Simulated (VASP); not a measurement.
Crystal: Ti6Ge.

```xyz
7
Lattice="5.6044 0.0000 0.0000 0.0000 5.6044 0.0000 0.0000 0.0000 4.0398" Properties=species:S:1:pos:R:3 pbc="T T T"
Ti    4.5595    4.5595    0.0000
Ti    1.0449    1.0449    0.0000
Ti    1.0449    4.5595    0.0000
Ti    4.5595    1.0449    0.0000
Ti    0.0000    2.8022    0.0000
Ti    2.8022    0.0000    0.0000
Ge    2.8022    2.8022    0.0000
```

The cell was generated, and may not be a known phase.

| Item | Value |
| --- | --- |
| Program | VASP 6.6.1 |
| Task | relaxation of cell and atoms |
| Functional | PBE |
| Potentials or basis | VASP PAW PBE potentials, release 64 (Ti_sv, Ge_d) |
| Cutoff | 600 eV |
| k mesh | 3 × 3 × 4 |
| Occupations | gaussian, width 0.2 eV |
| Spin | no spin polarisation |

At the start: pressure 40.1 GPa; volume 18.13 Å³/atom.

Problem. Where does the relaxation end?

Solution. Over 13 steps the energy falls by 1904.2 meV/atom and the volume is 18.61 Å³/atom (+2.6 %); space group P4/mmm (No. 123, to 0.1 Å) before and after.

Step by step:
```tsv
step	energy change (eV)	largest force (eV/Å)	pressure (GPa)	volume (Å³)
1	0.0000	2.3119	40.13	126.89
2	-7.2702	0.1501	-13.76	217.74
3	-9.5401	0.2948	-6.16	176.47
4	-11.2966	0.1490	-6.42	158.54
5	-10.5321	0.4179	28.27	104.23
6	-12.9063	0.1980	-3.39	139.73
7	-13.0608	0.1692	7.48	119.89
8	-13.2948	0.0137	0.97	129.15
9	-13.2998	0.0343	1.55	128.07
10	-13.2979	0.0516	2.13	127.09
11	-13.3246	0.1046	-0.27	130.55
12	-13.3271	0.0930	0.26	129.74
13	-13.3296	0.0673	-0.01	130.25
```

Final structure:
```yaml
crystal:
  lattice:
    - [6.90875, 0.00000, 0.00000]
    - [0.00000, 6.90875, 0.00000]
    - [0.00000, 0.00000, 2.72881]
  atoms:
    - { symbol: Ti, position: [0.79951, 0.79951, 0.00000] }
    - { symbol: Ti, position: [0.20049, 0.20049, 0.00000] }
    - { symbol: Ti, position: [0.20049, 0.79951, 0.00000] }
    - { symbol: Ti, position: [0.79951, 0.20049, 0.00000] }
    - { symbol: Ti, position: [0.00000, 0.50000, 0.00000] }
    - { symbol: Ti, position: [0.50000, 0.00000, 0.00000] }
    - { symbol: Ge, position: [0.50000, 0.50000, 0.00000] }
```

Caveat: the k points lie up to 0.58 Å⁻¹ apart in the final cell; a cell axis changed by over 15 % at a fixed basis, so the end point is rough; the relaxation stopped at a loose force limit of 0.08 eV/Å, so its end isn't a converged minimum.

Cost: the PBE cell relaxation behind this (7 atoms in its input) took 10 min on one MPI rank of AMD EPYC 9R45 (Zen 5). The command was `mpirun -np 1 vasp_std > vasp.out`. The host was shared with other jobs, which can slow a run.
